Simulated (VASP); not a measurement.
# Mg24O25 (a cell with a defect) in VASP: a series of runs, part 2 of 2

VASP 6.6.1. The steps go on from the part before.

### Step 3. Single point, PBE, collinear spin

Contents of INCAR:

```
PREC = Accurate
ENCUT = 520
EDIFF = 1E-6
ISMEAR = 0
SIGMA = 0.05
LREAL = Auto
LASPH = True
NELM = 150
ALGO = Normal
ISIF = 2
LWAVE = False
LCHARG = True
ISPIN = 2
MAGMOM = 0 0.2 0 0.2 0.2 0 0 0 0 0 0 0 0 0 0 0 0 0 0 0 0 0 0 0 0 0.19 0 0.15 0.08 0 0 0 0 0 0 0 0 0.08 0.16 0 0.19 0 0 0 0 0 0 0 0.94
LORBIT = 11
GGA = PE
LELF = True
LVHAR = True
NBANDS = 133
LUSENCCL = False
```

Contents of KPOINTS:

```
Automatic mesh
0
Gamma
  2 2 2
```

Contents of POSCAR:

```
Mg24O25
1.0
    5.2295670000     -3.0192920000     -4.1780410000
   -5.2295670000      3.0192920000     -4.1780410000
    5.2295670000      9.0578750000      4.1780400000
Mg O
24 25
Direct
    0.7910606876      0.6263068655      0.1684528080
    0.2887660752      0.1327110698      0.1736916761
    0.6278163026      0.9528806763      0.3311016751
    0.1225274723      0.4524580743      0.3293007423
    0.4617504046      0.2911424530      0.5026504917
    0.9631470761      0.7897254141      0.5058188020
    0.2924905144      0.6261760329      0.6687396467
    0.7878032361      0.1169968190      0.6627023900
    0.1239838164      0.9592380247      0.8367482455
    0.6230730140      0.4581284596      0.8350409647
    0.9475359863      0.2901424424     -0.0088434494
    0.4518045007      0.7892443771     -0.0022000738
    0.8663400343      0.0401459609      0.1613187936
    0.3678246577      0.5386805977      0.1646242652
    0.7069363507      0.3771365840      0.3376502911
    0.2015924819      0.8767602175      0.3360708654
    0.5406207871      0.6969475047      0.4932510719
    0.0384070951      0.2035417837      0.4987618478
    0.3776202345      0.0406729609      0.6693841025
    0.8818558211      0.5398058159      0.6761091108
    0.2062650068      0.3718975530      0.8321112600
    0.7054117178      0.8707304320      0.8303541448
    0.0415300016      0.7128423911      0.0044594146
    0.5368013793      0.2037257657     -0.0018087773
    0.0388524876      0.8796582378      0.1704050039
    0.5432646544      0.3730470502      0.1622518649
    0.8741202278      0.2058284471      0.3314382171
    0.3662924598      0.7167538589      0.3301044720
    0.7264536797      0.5435887122      0.5145331335
    0.2096640723      0.0424599359      0.5037420860
    0.5401749308      0.8687205505      0.6624755648
    0.0413438720      0.3698132933      0.6656340745
    0.3731858845      0.2075882607      0.8343784549
    0.8751089758      0.7089430434      0.8375025283
    0.2027106350      0.5410986314     -0.0035711949
    0.6987612851      0.0365661871     -0.0061239135
    0.6197053134      0.7872858442      0.1633324817
    0.1032318745      0.2862651228      0.1526153105
    0.4629114417      0.1129305062      0.3370027440
    0.9551675812      0.6237551162      0.3356824892
    0.2861092265      0.4566861448      0.5046836174
    0.7905347317      0.9500644777      0.4967936048
    0.1305744546      0.7934040029      0.6732445198
    0.6266230929      0.2888417096      0.6707645313
    0.9543089077      0.1211643560      0.8297503956
    0.4561454781      0.6225186343      0.8327156744
    0.7881184739      0.4601189426      0.0015029750
    0.2892754581      0.9611196402      0.0045735108
    0.4145987346      0.4144147338      0.3335228984
```

Potentials or basis: VASP PAW PBE potentials, release 64 (Mg, O).

Started as:

```bash
> cat potpaw_PBE.64/Mg/POTCAR potpaw_PBE.64/O/POTCAR > POTCAR
> mpirun -np 1 vasp_std > vasp.out
```

It took 9.7 min on 1 × NVIDIA H100 80GB with 1 thread of AMD EPYC 7R13 (Zen 3), shared host; peak memory 2 GiB.

The run converged. Its results:

| Property | Result |
| --- | --- |
| Free energy | -285.8918 eV |
| Pressure | 5.7 GPa |
| Largest force | 0.037 eV/Å |
| Band gap on the k mesh | 0.18 eV |
| Net moment | 2.00 μB per cell |
| Site moments | Mg -0.00, +0.00, +0.01 (each value once); O +0.00, +0.18, -0.00, +0.14, +0.08, +0.02, +0.01, +0.15, +0.85 (each value once) μB |
| Valence electrons inside the program's atomic spheres | Mg 0.43, 0.40, 0.44, 0.41, 0.45 (each value once); O 5.11, 5.07, 5.10, 5.08, 4.89 (each value once) |

Forces in eV/Å, atoms in the order of the input:
```
Mg  -0.006  0.001 -0.012
Mg   0.002  0.008  0.021
Mg  -0.004  0.013  0.004
Mg   0.000 -0.017 -0.002
Mg   0.001 -0.021 -0.010
Mg  -0.005 -0.002  0.015
Mg   0.003  0.029 -0.005
Mg  -0.003 -0.003  0.000
Mg   0.001  0.003 -0.002
Mg  -0.007  0.004  0.001
Mg   0.009  0.002 -0.006
Mg  -0.002  0.004  0.002
Mg   0.008 -0.003 -0.004
Mg  -0.015  0.009  0.008
Mg   0.000  0.036  0.006
Mg  -0.008 -0.011 -0.009
Mg   0.007  0.000 -0.014
Mg   0.000 -0.010  0.012
Mg  -0.002 -0.009  0.001
Mg  -0.009 -0.011 -0.001
Mg   0.007  0.004 -0.004
Mg  -0.003  0.006  0.003
Mg   0.005  0.000 -0.005
Mg   0.007 -0.020  0.005
O   -0.003 -0.009  0.006
O   -0.001  0.036  0.009
O    0.004  0.003 -0.010
O    0.004  0.001 -0.016
O   -0.001  0.003  0.008
O   -0.004  0.004  0.003
O   -0.008 -0.004  0.009
O   -0.004 -0.001 -0.009
O    0.004  0.001 -0.001
O   -0.002 -0.009  0.001
O    0.008 -0.007  0.000
O    0.000  0.006 -0.005
O    0.011  0.005 -0.004
O   -0.008 -0.008  0.007
O    0.019 -0.012  0.007
O   -0.002 -0.005 -0.001
O    0.006 -0.022 -0.007
O   -0.008  0.001 -0.009
O    0.008 -0.004  0.007
O    0.004  0.003  0.001
O   -0.002  0.000 -0.002
O    0.003 -0.007  0.000
O   -0.005  0.002  0.013
O   -0.002  0.007 -0.005
O   -0.006  0.006 -0.005
```

Stress tensor (GPa, compression positive):
```
 6.33  0.15 -0.10
 0.15  5.12 -0.20
-0.10 -0.20  5.54
```

Levels at points of the mesh, in eV from the valence-band top:
Spin up:
| k point | band 98 | band 99 | band 100 | band 101 | band 102 | band 103 |
| --- | --- | --- | --- | --- | --- | --- |
| (0.00, 0.00, 0.00) | -0.51 | -0.36 | -0.27 | 3.29 | 5.63 | 5.64 |
| (0.50, 0.00, 0.00) | -0.67 | -0.47 | -0.26 | 4.78 | 4.89 | 5.51 |
| (0.00, 0.50, 0.50) | -0.74 | -0.65 | -0.48 | 4.78 | 4.91 | 5.57 |
| (0.00, 0.50, 0.00) | -0.76 | -0.64 | -0.49 | 4.79 | 4.91 | 5.58 |
| (0.50, 0.00, 0.50) | -0.61 | -0.52 | -0.27 | 4.78 | 4.89 | 5.52 |
| (0.50, 0.50, 0.00) | -0.77 | -0.64 | -0.48 | 5.14 | 5.27 | 6.30 |
| (0.00, 0.00, 0.50) | -0.50 | -0.48 | -0.27 | 4.03 | 4.19 | 6.65 |
| (0.50, 0.50, 0.50) | -0.71 | -0.65 | -0.48 | 5.54 | 5.63 | 5.63 |
Spin down:
| k point | band 96 | band 97 | band 98 | band 99 | band 100 | band 101 |
| --- | --- | --- | --- | --- | --- | --- |
| (0.00, 0.00, 0.00) | -0.83 | -0.32 | -0.02 | 0.53 | 0.77 | 3.31 |
| (0.50, 0.00, 0.00) | -0.78 | -0.75 | 0.00 | 0.52 | 0.77 | 4.81 |
| (0.00, 0.50, 0.50) | -0.76 | -0.69 | -0.18 | 0.18 | 0.53 | 4.81 |
| (0.00, 0.50, 0.00) | -0.74 | -0.71 | -0.18 | 0.18 | 0.52 | 4.81 |
| (0.50, 0.00, 0.50) | -0.77 | -0.73 | -0.02 | 0.54 | 0.77 | 4.81 |
| (0.50, 0.50, 0.00) | -0.78 | -0.72 | -0.19 | 0.19 | 0.54 | 5.17 |
| (0.00, 0.00, 0.50) | -0.52 | -0.45 | -0.01 | 0.50 | 0.77 | 4.05 |
| (0.50, 0.50, 0.50) | -0.69 | -0.66 | -0.18 | 0.20 | 0.54 | 5.55 |

Caveat: the k points lie up to 0.48 Å⁻¹ apart.

### Step 4. Single point, PBE, collinear spin

Contents of INCAR:

```
PREC = Accurate
ENCUT = 520
EDIFF = 1E-6
ISMEAR = 0
SIGMA = 0.05
LREAL = Auto
LASPH = T
NELM = 150
ALGO = Normal
ISIF = 2
LWAVE = F
LCHARG = T
ISPIN = 2
MAGMOM = 0 0 0 0 0 0 0 0 0 0 0 0 0 0 0 0 0 0 0 0 0 0 0 0 0 0.19 0 0.15 0.08 0 0 0.02 0 0 0 0.01 0 0.08 0.16 0 0.19 0 0.01 0 0 0 0.02 0 0.94
LORBIT = 11
GGA = PE
LELF = T
LVHAR = T
NBANDS = 133
LUSENCCL = F
```

Contents of KPOINTS:

```
regular mesh
0
Gamma
  2 2 2
```

POSCAR is that of step 3.

Started as:

```bash
> cat potpaw_PBE.64/Mg/POTCAR potpaw_PBE.64/O/POTCAR > POTCAR
> mpirun -np 1 vasp_std > vasp.out
```

Wall time 9.1 min (1 × NVIDIA H100 80GB with 1 thread of AMD EPYC 7R13 (Zen 3), shared host); peak memory 2 GiB.

The run converged. Its results:

| Quantity | Value |
| --- | --- |
| Free energy | -285.8918 eV |
| Pressure | 5.7 GPa |
| Largest force | 0.037 eV/Å |
| Band gap on the k mesh | 0.18 eV |
| Net moment | 2.00 μB per cell |
| Site moments | Mg -0.00, +0.00, +0.01 (each value once); O +0.00, +0.18, -0.00, +0.14, +0.08, +0.02, +0.01, +0.15, +0.85 (each value once) μB |
| Valence electrons inside the program's atomic spheres | Mg 0.43, 0.40, 0.44, 0.41, 0.45 (each value once); O 5.11, 5.07, 5.10, 5.08, 4.89 (each value once) |

Forces on the atoms (eV/Å):
```
Mg  -0.006  0.001 -0.012
Mg   0.002  0.008  0.021
Mg  -0.004  0.013  0.004
Mg   0.000 -0.017 -0.002
Mg   0.001 -0.021 -0.010
Mg  -0.005 -0.002  0.015
Mg   0.003  0.029 -0.005
Mg  -0.003 -0.003  0.000
Mg   0.001  0.003 -0.002
Mg  -0.007  0.004  0.001
Mg   0.009  0.002 -0.006
Mg  -0.002  0.004  0.002
Mg   0.008 -0.003 -0.004
Mg  -0.015  0.009  0.008
Mg   0.000  0.036  0.006
Mg  -0.008 -0.011 -0.009
Mg   0.007  0.000 -0.014
Mg   0.000 -0.010  0.012
Mg  -0.002 -0.009  0.001
Mg  -0.009 -0.011 -0.001
Mg   0.007  0.004 -0.004
Mg  -0.003  0.006  0.003
Mg   0.005  0.000 -0.005
Mg   0.007 -0.020  0.005
O   -0.003 -0.009  0.006
O   -0.001  0.036  0.009
O    0.004  0.003 -0.010
O    0.004  0.001 -0.016
O   -0.001  0.003  0.008
O   -0.004  0.004  0.003
O   -0.008 -0.004  0.009
O   -0.004 -0.001 -0.009
O    0.004  0.001 -0.001
O   -0.002 -0.009  0.001
O    0.008 -0.007  0.000
O    0.000  0.006 -0.005
O    0.011  0.005 -0.004
O   -0.008 -0.008  0.007
O    0.019 -0.012  0.007
O   -0.002 -0.005 -0.001
O    0.006 -0.022 -0.007
O   -0.008  0.001 -0.009
O    0.008 -0.004  0.007
O    0.004  0.003  0.001
O   -0.002  0.000 -0.002
O    0.003 -0.007  0.000
O   -0.005  0.002  0.013
O   -0.002  0.007 -0.005
O   -0.006  0.006 -0.005
```

Stress tensor (GPa, compression positive):
```
 6.33  0.15 -0.10
 0.15  5.12 -0.20
-0.10 -0.20  5.54
```

Levels at points of the mesh, in eV from the valence-band top:
Spin up:
```tsv
k point	band 98	band 99	band 100	band 101	band 102	band 103
(0.00, 0.00, 0.00)	-0.51	-0.36	-0.27	3.29	5.63	5.64
(0.50, 0.00, 0.00)	-0.67	-0.47	-0.26	4.78	4.89	5.51
(0.00, 0.50, 0.50)	-0.74	-0.65	-0.48	4.78	4.91	5.57
(0.00, 0.50, 0.00)	-0.76	-0.64	-0.49	4.79	4.91	5.58
(0.50, 0.00, 0.50)	-0.61	-0.52	-0.27	4.78	4.89	5.52
(0.50, 0.50, 0.00)	-0.77	-0.64	-0.48	5.14	5.27	6.30
(0.00, 0.00, 0.50)	-0.50	-0.48	-0.27	4.03	4.19	6.65
(0.50, 0.50, 0.50)	-0.71	-0.65	-0.48	5.54	5.63	5.63
```
Spin down:
```tsv
k point	band 96	band 97	band 98	band 99	band 100	band 101
(0.00, 0.00, 0.00)	-0.83	-0.32	-0.02	0.53	0.77	3.31
(0.50, 0.00, 0.00)	-0.78	-0.75	0.00	0.52	0.77	4.81
(0.00, 0.50, 0.50)	-0.76	-0.69	-0.18	0.18	0.53	4.81
(0.00, 0.50, 0.00)	-0.74	-0.71	-0.18	0.18	0.52	4.81
(0.50, 0.00, 0.50)	-0.77	-0.73	-0.02	0.54	0.77	4.81
(0.50, 0.50, 0.00)	-0.78	-0.72	-0.19	0.19	0.54	5.17
(0.00, 0.00, 0.50)	-0.52	-0.45	-0.01	0.50	0.77	4.05
(0.50, 0.50, 0.50)	-0.69	-0.66	-0.18	0.20	0.54	5.55
```

Caveat: the k points lie up to 0.48 Å⁻¹ apart.

### Step 5. Single point, PBE, collinear spin

Contents of INCAR:

```
ALGO = Normal ; EDIFF = 1E-6
ENCUT = 520 ; GGA = PE
ISIF = 2 ; ISMEAR = 0
ISPIN = 2 ; LASPH = True
LCHARG = False ; LORBIT = 11
LREAL = Auto ; LUSENCCL = False
LWAVE = False ; MAGMOM = 0 0.2 0 0.2 0.2 0 0 0 0 0 0 0 0 0 0 0 0 0 0 0 0 0 0 0 0 0.19 0 0.15 0.08 0 0 0 0 0 0 0 0 0.08 0.16 0 0.19 0 0 0 0 0 0 0 0.94
NBANDS = 133 ; NELECT = 199.0
NELM = 150 ; PREC = Accurate
SIGMA = 0.05
```

Contents of KPOINTS:

```
k-points
0
Gamma
  2 2 2
```

POSCAR is that of step 4.

Started as:

```bash
> cat potpaw_PBE.64/Mg/POTCAR potpaw_PBE.64/O/POTCAR > POTCAR
> mpirun -np 1 vasp_std > vasp.out
```

It took 10 min on 1 × NVIDIA H100 80GB with 1 thread of AMD EPYC 7R13 (Zen 3), shared host; peak memory 2 GiB.

It converged, with:

- Free energy: -282.5578 eV
- Largest force: 1.398 eV/Å
- Net moment: 1.00 μB per cell
- Site moments: Mg +0.00, -0.00 (each value once); O -0.00, +0.08, +0.00, +0.53 (each value once) μB
- Valence electrons inside the program's atomic spheres: Mg 0.43, 0.41, 0.45, 0.40, 0.44, 0.46 (each value once); O 5.11, 5.09, 5.10, 5.12, 4.98 (each value once)

Forces in eV/Å, atoms in the order of the input:
```
Mg   0.090  0.054  0.413
Mg   0.012  0.941 -0.589
Mg  -0.324  0.200  0.342
Mg   0.759 -0.431 -0.527
Mg  -1.055 -0.640 -0.657
Mg  -0.011 -0.130  0.356
Mg  -0.099 -0.512  0.079
Mg  -0.092 -0.129 -0.036
Mg   0.045 -0.017 -0.005
Mg   0.047 -0.007  0.001
Mg   0.327  0.311  0.059
Mg   0.067  0.143 -0.025
Mg   0.014  0.125 -0.346
Mg   1.039  0.621  0.657
Mg  -0.757  0.449  0.535
Mg   0.308 -0.197 -0.351
Mg  -0.001 -0.931  0.596
Mg  -0.097 -0.064 -0.413
Mg  -0.070 -0.148  0.027
Mg  -0.326 -0.319 -0.066
Mg  -0.047  0.015 -0.004
Mg  -0.047  0.027  0.006
Mg   0.093  0.127  0.032
Mg   0.110  0.521 -0.079
O   -0.110 -0.200  0.191
O    0.018 -1.213 -0.467
O    0.086 -0.058  0.117
O   -0.578  0.439 -0.302
O    0.919  0.642 -0.552
O    0.131  0.190  0.214
O    0.059  0.281 -0.131
O    0.131  0.317  0.224
O   -0.067 -0.039 -0.003
O   -0.019  0.056 -0.008
O   -0.184 -0.195 -0.114
O   -0.174 -0.259  0.188
O   -0.124 -0.180 -0.214
O   -0.933 -0.648  0.567
O    0.612 -0.459  0.300
O   -0.083  0.056 -0.129
O   -0.016  1.228  0.467
O    0.099  0.191 -0.193
O    0.182  0.260 -0.186
O    0.195  0.191  0.114
O    0.015 -0.066  0.007
O    0.073  0.033  0.002
O   -0.141 -0.317 -0.220
O   -0.069 -0.280  0.135
O   -0.008  0.018 -0.012
```

Levels at points of the mesh, in eV from the Fermi level:
Spin up:
```
           k point  band 96  band 97  band 98  band 99  band 100  band 101  band 102  band 103  band 104  band 105
(0.00, 0.00, 0.00)    -2.48    -2.06    -1.00    -0.90     -0.47      1.38      3.75      3.76      4.66      4.69
(0.50, 0.00, 0.00)    -2.39    -2.39    -1.01    -0.89     -0.46      2.86      2.93      3.64      3.82      4.48
(0.00, 0.50, 0.50)    -2.38    -2.22    -1.30    -0.96     -0.76      2.85      2.95      3.70      3.86      4.49
(0.00, 0.50, 0.00)    -2.38    -2.22    -1.30    -0.96     -0.76      2.85      2.95      3.71      3.84      4.50
(0.50, 0.00, 0.50)    -2.39    -2.39    -1.00    -0.90     -0.46      2.87      2.92      3.64      3.83      4.48
(0.50, 0.50, 0.00)    -2.40    -2.20    -1.29    -0.98     -0.73      3.22      3.34      4.33      4.37      4.39
(0.00, 0.00, 0.50)    -2.36    -2.13    -1.00    -0.92     -0.47      2.04      2.41      4.61      4.63      4.70
(0.50, 0.50, 0.50)    -2.38    -2.20    -1.28    -0.96     -0.73      3.47      3.62      3.88      3.90      4.31
```
Spin down:
| k point | band 96 | band 97 | band 98 | band 99 | band 100 | band 101 | band 102 | band 103 |
| --- | --- | --- | --- | --- | --- | --- | --- | --- |
| (0.00, 0.00, 0.00) | -2.44 | -2.02 | -0.65 | -0.05 | 0.29 | 1.38 | 3.75 | 3.77 |
| (0.50, 0.00, 0.00) | -2.36 | -2.33 | -0.65 | -0.04 | 0.29 | 2.87 | 2.93 | 3.65 |
| (0.00, 0.50, 0.50) | -2.34 | -2.01 | -0.71 | -0.36 | 0.04 | 2.86 | 2.96 | 3.72 |
| (0.00, 0.50, 0.00) | -2.35 | -2.01 | -0.71 | -0.36 | 0.04 | 2.86 | 2.95 | 3.72 |
| (0.50, 0.00, 0.50) | -2.35 | -2.33 | -0.66 | -0.03 | 0.29 | 2.88 | 2.92 | 3.64 |
| (0.50, 0.50, 0.00) | -2.37 | -2.00 | -0.71 | -0.35 | 0.05 | 3.23 | 3.34 | 4.33 |
| (0.00, 0.00, 0.50) | -2.34 | -2.08 | -0.66 | -0.08 | 0.29 | 2.05 | 2.42 | 4.61 |
| (0.50, 0.50, 0.50) | -2.33 | -2.00 | -0.70 | -0.35 | 0.06 | 3.48 | 3.63 | 3.89 |

Caveat: the k points lie up to 0.48 Å⁻¹ apart; the cell carries a net charge on a neutralising background, which shifts energy and pressure; the cell is charged against a uniform background, so pressure and absolute levels hang on convention.
